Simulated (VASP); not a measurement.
# C5N in VASP: a series of runs

Runs on C5N. Level: PBE+D3(BJ). Tasks: single point.

Program: VASP 6.6.1. These are calculated values, not measurements. Logs are shortened: lines on timing, memory, paths and dates and some standing lists are left out, and cuts for length are marked.

### 1 The cell of the first run

The cell holds a slab with vacuum, 12 atoms: a = 3.647 Å, b = 4.269 Å, c = 23.131 Å, α = 90.00°, β = 90.00°, γ = 112.97°.

### 2 Single point, PBE+D3(BJ)

Contents of INCAR:

```
PREC     = Accurate       # precision mode
ENCUT    = 520            # plane-wave cutoff, eV
EDIFF    = 1E-7           # SCF threshold, eV
ISMEAR   = 0              # smearing method
SIGMA    = 0.05           # smearing width, eV
LREAL    = False          # projectors in reciprocal space
LASPH    = True           # aspherical terms in the spheres
NELM     = 100            # most SCF steps
ALGO     = Normal         # electronic algorithm
ISIF     = 2              # what is computed and relaxed
LWAVE    = False          # write WAVECAR
LCHARG   = False          # write CHGCAR
LDIPOL   = True         
IDIPOL   = 3            
DIPOL    = 0.5 0.5 0.323
GGA      = PE             # functional
IVDW     = 12             # dispersion correction
NBANDS   = 37             # bands
```

Contents of KPOINTS:

```
regular mesh
0
Gamma
  8 7 1
```

Contents of POSCAR:

```
C5N
1.0
    3.6473242087      0.0000000000      0.0000000000
   -1.6658829526      3.9310150920      0.0000000000
    0.0000000000      0.0000000000     23.1309581756
C N
10 2
Direct
    0.5001799340      0.3333933113      0.1729284178
    0.4998200660      0.6666066887      0.1729284178
    0.5001799340      0.8333933113      0.2262110668
    0.4998200660      0.1666066887      0.2262110668
    0.5000212336      0.3353169660      0.2794744906
    0.4999787664      0.6646830340      0.2794744906
    0.5001286265      0.8366480411      0.3329734377
    0.4998713735      0.1633519589      0.3329734377
    0.4997623706      0.3544335280      0.3817809063
    0.5002376294      0.6455664720      0.3817809063
    0.4997623706      0.3544335280      0.5201236405
    0.4997623706      0.3544335280      0.5676789554
```

Potentials or basis: VASP PAW PBE potentials, release 64 (C, N).

The run is started by

```
$ cat potpaw_PBE.64/C/POTCAR potpaw_PBE.64/N/POTCAR > POTCAR
$ mpirun -np 1 vasp_std > vasp.out
```

OUTCAR:

```text
PREC = Accurate
   ENCUT = 520
   EDIFF = 1E-7
   ISMEAR = 0
   LREAL = False
   LASPH = True
   NELM = 100
   ISIF = 2
   GGA = PE
   IVDW = 12
 IVDW          = 12

 ion  position               nearest neighbor table
   1  0.500  0.333  0.173-   2 1.42   4 1.42
   2  0.500  0.667  0.173-   1 1.42   3 1.42
   3  0.500  0.833  0.226-   4 1.42   2 1.42   6 1.43
   4  0.500  0.167  0.226-   3 1.42   1 1.42   5 1.43
   5  0.500  0.335  0.279-   6 1.41   4 1.43   8 1.44
   6  0.500  0.665  0.279-   5 1.41   3 1.43   7 1.44
   7  0.500  0.837  0.333-  10 1.39   8 1.40   6 1.44
   8  0.500  0.163  0.333-   9 1.39   7 1.40   5 1.44
   9  0.500  0.354  0.382-  10 1.24   8 1.39
  10  0.500  0.646  0.382-   9 1.24   7 1.39
  11  0.500  0.354  0.520-  12 1.10
  12  0.500  0.354  0.568-  11 1.10

  LATTYP: Found a simple monoclinic cell.
 ALAT       =     3.6473242087
 B/A-ratio  =     6.3418980195
 C/A-ratio  =     1.1705654048
 COS(beta)  =    -0.3901884683

  Lattice vectors:

 A1 = (   3.6473242087,   0.0000000000,   0.0000000000)
 A2 = (   0.0000000000,   0.0000000000, -23.1309581756)
 A3 = (  -1.6658829526,   3.9310150920,   0.0000000000)

Analysis of symmetry for initial positions (statically):
=====================================================================
 Subroutine PRICEL returns:
 Original cell was already a primitive cell.

 Routine SETGRP: Setting up the symmetry group for a
 simple monoclinic supercell.

 Subroutine GETGRP returns: Found  1 space group operations
 (whereof  1 operations were pure point group operations)
 out of a pool of  4 trial point group operations.

The static configuration has the point symmetry C_1 .

Analysis of symmetry for dynamics (positions and initial velocities):
=====================================================================
 Subroutine PRICEL returns:
 Original cell was already a primitive cell.

 Routine SETGRP: Setting up the symmetry group for a
 simple monoclinic supercell.

 Subroutine GETGRP returns: Found  1 space group operations
 (whereof  1 operations were pure point group operations)
 out of a pool of  4 trial point group operations.

The dynamic configuration has the point symmetry C_1 .

 Subroutine INISYM returns: Found  1 space group operations
 (whereof  1 operations are pure point group operations),
 and found     1 'primitive' translations

----------------------------------------------------------------------------------------

                                     Primitive cell

  volume of cell :     331.6444

  direct lattice vectors                    reciprocal lattice vectors
     3.647324209  0.000000000  0.000000000     0.274173598  0.116189104  0.000000000
    -1.665882953  3.931015092  0.000000000     0.000000000  0.254387220  0.000000000
     0.000000000  0.000000000 23.130958176     0.000000000  0.000000000  0.043232104

  length of vectors
     3.647324209  4.269431539 23.130958176     0.297776879  0.254387220  0.043232104

  position of ions in fractional coordinates (direct lattice)
     0.500179934  0.333393311  0.172928418
     0.499820066  0.666606689  0.172928418
     0.500179934  0.833393311  0.226211067
     0.499820066  0.166606689  0.226211067
     0.500021234  0.335316966  0.279474491
     0.499978766  0.664683034  0.279474491
     0.500128627  0.836648041  0.332973438
     0.499871373  0.163351959  0.332973438
     0.499762371  0.354433528  0.381780906
     0.500237629  0.645566472  0.381780906
     0.499762371  0.354433528  0.520123641
     0.499762371  0.354433528  0.567678955

  ion indices of the primitive-cell ions
   primitive index   ion index
                 1           1
                 2           2
                 3           3
                 4           4
                 5           5
                 6           6
                 7           7
                 8           8
                 9           9
                10          10
                11          11
                12          12

----------------------------------------------------------------------------------------

 KPOINTS: regular mesh

Automatic generation of k-mesh.
 Grid dimensions read from file:
 generate k-points for:    8    7    1

 Generating k-lattice:

  Cartesian coordinates                     Fractional coordinates (reciprocal lattice)
     0.034271700  0.014523638  0.000000000     0.125000000 -0.000000000  0.000000000
     0.000000000  0.036341031  0.000000000     0.000000000  0.142857143  0.000000000
     0.000000000  0.000000000  0.043232104     0.000000000  0.000000000  1.000000000

  Length of vectors
     0.037222110  0.036341031  0.043232104

  Shift w.r.t. Gamma in fractional coordinates (k-lattice)
     0.000000000  0.000000000  0.000000000

 Subroutine IBZKPT returns following result:
 ===========================================

 Found     29 irreducible k-points:

 Following reciprocal coordinates:
            Coordinates               Weight
  0.000000  0.000000  0.000000      1.000000
  0.125000  0.000000  0.000000      2.000000
  0.250000  0.000000  0.000000      2.000000
  0.375000  0.000000  0.000000      2.000000
  0.500000  0.000000  0.000000      1.000000
  0.000000  0.142857  0.000000      2.000000
[... 16 lines left out ...]
  0.125000  0.428571  0.000000      2.000000
  0.250000  0.428571  0.000000      2.000000
 [... further k-points ...]
   k-points           NKPTS =     29   k-points in BZ     NKDIM =     29   number of bands    NBANDS=     37
   number of dos      NEDOS =    301   number of ions     NIONS =     12
   total plane-waves  NPLWV = 161280
   dimension x,y,z NGX =    28 NGY =   32 NGZ =  180
   dimension x,y,z NGXF=    56 NGYF=   64 NGZF=  360
   ions per type =              10   2
   NGX,Y,Z   is equivalent  to a cutoff of  12.76, 12.46, 12.94 a.u.
   NGXF,Y,Z  is equivalent  to a cutoff of  25.52, 24.92, 25.87 a.u.
 SYSTEM =  unknown system
   PREC   = accura    normal or accurate (medium, high low for compatibility)
   ISTART =      0    job   : 0-new  1-cont  2-samecut
   ICHARG =      2    charge: 1-file 2-atom 10-const
   ISPIN  =      1    spin polarized calculation?
   LNONCOLLINEAR =      F non collinear calculations
   LSORBIT =      F    spin-orbit coupling
   LASPH  =      T    aspherical Exc in radial PAW
   ENCUT  =  520.0 eV  38.22 Ry    6.18 a.u.   6.78  7.94 43.01*2*pi/ulx,y,z
   NELM   =    100;   NELMIN=  2; NELMDL= -5     # of ELM steps
   EDIFF  = 0.1E-06   stopping-criterion for ELM
   LREAL  =      F    real-space projection
   EDIFFG = 0.1E-05   stopping-criterion for IOM
   NSW    =      0    number of steps for IOM
   IBRION =     -1    ionic relax: 0-MD 1-quasi-New 2-CG
   NFREE  =      0    steps in history (QN), initial steepest desc. (CG)
   ISIF   =      2    stress and relaxation
   ISYM   =      2    0-nonsym 1-usesym 2-fastsym
   POTIM  = 0.5000    time-step for ionic-motion
   TEBEG  =    0.0;   TEEND  =   0.0 temperature during run
   PSTRESS=    0.0 pullay stress
   NELECT =      50.0000    total number of electrons
   NUPDOWN=      -1.0000    fix difference up-down
   EMIN   =  10.00;   EMAX   =-10.00  energy-range for DOS
   EFERMI =   0.00;   METHOD = LEGACY
   ISMEAR =     0;   SIGMA  =   0.05  broadening in eV -4-tet -1-fermi 0-gaus
   EFERMI_NEDOS =   21; number of points for ismear=-14 and -15
   IALGO  =     38    algorithm
   IMIX   =      4    mixing-type and parameters
     AMIX     =   0.40;   BMIX     =  1.00
     AMIX_MAG =   1.60;   BMIX_MAG =  1.00
  volume/ion in A,a.u.               =      27.64       186.50
  Fermi-wavevector in a.u.,A,eV,Ry     =   0.871312  1.646542 10.329345  0.759185
  Thomas-Fermi vector in A             =   1.990402
   LORBIT       =      0    0 simple, 1 ext, 2 COOP (PROOUT), +10 PAW based schemes
   GGA     = PE    functional components
   LHFCALC =     F    Hartree Fock is set to
   AEXX    =    0.0000 exact exchange contribution
   IVDW    =    12    specifies the selected vdW correction
   LEPSILON=     F    determine dielectric tensor
   LRPA    =     F    only Hartree local field effects (RPA)
 non-spin polarized calculation
 Gauss-broadening in eV      SIGMA  =   0.05
  energy-cutoff  :      520.00
  volume of cell :      331.64
 maximum number of plane-waves:      8966
   NGX = 13   NGY = 15   NGZ = 87

 dipolmoment           0.000000      0.000000      0.019003 electrons x Angstroem

 number of electron      49.9999998 magnetization

 dipolmoment           0.000000      0.000000     -0.080567 electrons x Angstroem

 Free energy of the ion-electron system (eV)
  ---------------------------------------------------
  ext. energy  EPLUGINS =         0.00000000
  ---------------------------------------------------
  free energy    TOTEN  =       -99.10937013 eV

  energy without entropy =      -99.10617913  energy(sigma->0) =      -99.10777463

 E-fermi :  -2.7674     XC(G=0):  -4.4086

 val. band max:       -2.7698217307   @ k =  -0.1250   0.4286   0.0000
 cond. band min:      -2.7051723255   @ k =  -0.2500   0.4286   0.0000
 fundamental gap:      0.0646494052
 Fermi energy:        -2.7673920890

 k-point     1 :       0.0000    0.0000    0.0000
  band No.  band energies     occupation
      1     -26.0154      2.00000
      2     -21.4790      2.00000
      3     -19.6325      2.00000
      4     -16.9222      2.00000
      5     -16.0599      2.00000
      6     -15.4565      2.00000
[... 29 lines left out ...]
     36       3.3825      0.00000
     37       4.1222      0.00000

 k-point     2 :       0.1250    0.0000    0.0000
  band No.  band energies     occupation
      1     -26.0105      2.00000
      2     -21.4401      2.00000
      3     -19.5966      2.00000
      4     -16.8944      2.00000
      5     -16.0790      2.00000
      6     -15.4560      2.00000
[... 29 lines left out ...]
     36       3.6224      0.00000
     37       4.3689      0.00000

 k-point     3 :       0.2500    0.0000    0.0000
  band No.  band energies     occupation
      1     -25.9989      2.00000
      2     -21.3433      2.00000
      3     -19.5077      2.00000
      4     -16.8263      2.00000
      5     -16.1189      2.00000
      6     -15.4612      2.00000
[... 29 lines left out ...]
     36       4.9532      0.00000
     37       5.0752      0.00000
[... 761 lines left out ...]
 k-point    23 :       0.1250    0.4286    0.0000
  band No.  band energies     occupation
      1     -26.0029      2.00000
      2     -20.2962      2.00000
      3     -19.5736      2.00000
      4     -18.5130      2.00000
      5     -17.7647      2.00000
      6     -16.1487      2.00000
[... 29 lines left out ...]
     36       5.1656      0.00000
     37       5.2676      0.00000

 k-point    24 :       0.2500    0.4286    0.0000
  band No.  band energies     occupation
      1     -25.9934      2.00000
      2     -20.2107      2.00000
      3     -19.5701      2.00000
      4     -18.4399      2.00000
      5     -17.7555      2.00000
      6     -16.1000      2.00000
[... 29 lines left out ...]
     36       5.3282      0.00000
     37       5.4123      0.00000

 [... further k-points ...]

------------------------ aborting loop because EDIFF is reached ----------------------------------------

 vacuum level on the upper side and lower side of the slab       (xc-potential included)        -0.504         0.490

 Edisp (eV)   -1.27486

 E8    (eV) :    -0.3721

  FORCE on cell =-STRESS in cart. coord.  units (eV):
  Direction    XX          YY          ZZ          XY          YZ          ZX
  --------------------------------------------------------------------------------------
  -------------------------------------------------------------------------------------
  Total       0.01775    -1.54301     0.08901     0.59724    -0.06676     0.02864
  in kB       0.08575    -7.45429     0.43000     2.88525    -0.32254     0.13836
  external pressure =       -2.31 kB  Pullay stress =        0.00 kB

 VOLUME and BASIS-vectors are now :
 -----------------------------------------------------------------------------
  energy-cutoff  :      520.00
  volume of cell :      331.64
      direct lattice vectors                 reciprocal lattice vectors
     3.647324209  0.000000000  0.000000000     0.274173598  0.116189104  0.000000000
    -1.665882953  3.931015092  0.000000000     0.000000000  0.254387220  0.000000000
     0.000000000  0.000000000 23.130958176     0.000000000  0.000000000  0.043232104

 POSITION                                       TOTAL-FORCE (eV/Angst)
 -----------------------------------------------------------------------------------
      1.26892      1.31057      4.00000        -2.626382      6.145192      1.135711
      0.71252      2.62044      4.00000         2.626425     -6.145163      1.135374
      0.43598      3.27608      5.23248        -0.158694      0.379241     -1.176003
      1.54546      0.65493      5.23248         0.160543     -0.383797     -1.175575
      1.26514      1.31814      6.46451         0.004310     -0.001320     -0.000919
      0.71630      2.61288      6.46451        -0.010325      0.015365     -0.006010
      0.43037      3.28888      7.70199         0.003334     -0.009358     -0.012829
      1.55107      0.64214      7.70199         0.012267     -0.026604      0.020536
      1.23235      1.39328      8.83096         0.014617     -0.037499     -0.074164
      0.74909      2.53773      8.83096        -0.039708      0.095680      0.032685
      1.23235      1.39328     12.03096         0.017779     -0.041995     -2.020967
      1.23235      1.39328     13.13096        -0.004164      0.010257      2.142160
 -----------------------------------------------------------------------------------
    total drift:                                0.000033     -0.000015     -0.000156

  FREE ENERGIE OF THE ION-ELECTRON SYSTEM (eV)
  ---------------------------------------------------
  free  energy   TOTEN  =      -100.3842339007 eV

  energy  without entropy=     -100.3810429013  energy(sigma->0) =     -100.38263840

 vacuum level on the upper side and lower side of the slab         2.748         3.765
```

Run time: 4.9 min. Hardware: 1 thread of Intel Xeon 6975P-C (Granite Rapids), shared host; peak memory 0.54 GiB.

Results:

```
Free energy                : -100.3842 eV
Largest force              : 6.779 eV/Å
Band gap on the k mesh     : zero (bands 25 and 26 overlap by 0.74 eV)
Dispersion energy per atom : -0.106 eV
```

Forces on the atoms (eV/Å):
```
C   -2.626  6.145  1.136
C    2.626 -6.145  1.135
C   -0.159  0.379 -1.176
C    0.161 -0.384 -1.176
C    0.004 -0.001 -0.001
C   -0.010  0.015 -0.006
C    0.003 -0.009 -0.013
C    0.012 -0.027  0.021
C    0.015 -0.037 -0.074
C   -0.040  0.096  0.033
N    0.018 -0.042 -2.021
N   -0.004  0.010  2.142
```

Levels at points of the mesh, in eV from the Fermi level:
| k point | band 23 | band 24 | band 25 | band 26 | band 27 | band 28 |
| --- | --- | --- | --- | --- | --- | --- |
| (0.00, 0.00, 0.00) | -1.38 | -1.32 | 0.63 | 0.69 | 1.27 | 1.75 |
| (0.50, 0.00, 0.00) | -1.07 | -0.75 | 0.08 | 1.13 | 1.30 | 1.93 |

Caveat: the standard files for N, O and F lose accuracy on very short bonds.

### 3 Single point, PBE+D3(BJ)

Contents of INCAR:

```
  PREC = Accurate
  ENCUT = 520
  EDIFF = 1E-6
  ISMEAR = 0
  SIGMA = 0.05
  LREAL = F
  LASPH = T
  NELM = 80
  ALGO = Normal
  ISIF = 2
  LWAVE = F
  LCHARG = T
  LDIPOL = T
  IDIPOL = 3
  DIPOL = 0.5 0.5 0.323
  GGA = PE
  IVDW = 12
  LELF = T
  LVHAR = T
  LVACPOTAV = T
  NBANDS = 37
```

Contents of KPOINTS:

```
Automatic mesh
0
Gamma
  8 7 1
```

Edit POSCAR of step 2 so:

```diff
@@ -18,3 +18,3 @@
     0.5002376294      0.6455664720      0.3817809063
-    0.4997623706      0.3544335280      0.5201236405
-    0.4997623706      0.3544335280      0.5676789554
+    0.4997623706      0.8544335280      0.5201236405
+    0.4997623706      0.8544335280      0.5676789554
```

Potentials or basis: VASP PAW PBE potentials, release 64 (C, N).

The run is started by

```
$ cat potpaw_PBE.64/C/POTCAR potpaw_PBE.64/N/POTCAR > POTCAR
$ mpirun -np 1 vasp_std > vasp.out
```

Wall time 5.1 min (1 thread of Intel Xeon 6975P-C (Granite Rapids), shared host); peak memory 0.55 GiB.

Results (log left out):

```
Free energy                : -100.4160 eV
Largest force              : 6.777 eV/Å
Band gap on the k mesh     : zero (bands 25 and 26 overlap by 0.73 eV)
Dispersion energy per atom : -0.106 eV
```

Forces on the atoms (eV/Å):
```
C   -2.627  6.143  1.135
C    2.627 -6.143  1.136
C   -0.162  0.385 -1.175
C    0.161 -0.382 -1.175
C    0.010 -0.014 -0.001
C   -0.005  0.002  0.004
C   -0.018  0.039  0.030
C    0.004 -0.009 -0.002
C    0.025 -0.059  0.067
C   -0.005  0.012 -0.035
N   -0.014  0.033 -2.107
N    0.004 -0.009  2.123
```

Levels at points of the mesh, in eV from the Fermi level:
| k point | band 21 | band 22 | band 23 | band 24 | band 25 | band 26 | band 27 | band 28 | band 29 | band 30 |
| --- | --- | --- | --- | --- | --- | --- | --- | --- | --- | --- |
| (0.00, 0.00, 0.00) | -2.02 | -1.46 | -1.38 | -1.33 | 0.62 | 0.68 | 1.26 | 1.74 | 2.23 | 3.38 |
| (0.50, 0.00, 0.00) | -2.74 | -1.73 | -1.07 | -0.76 | 0.07 | 1.12 | 1.29 | 1.93 | 2.08 | 2.74 |

Caveat: the standard files for N, O and F lose accuracy on very short bonds.

The gap in the log of VASP goes by the Fermi energy; the results here count the filled bands.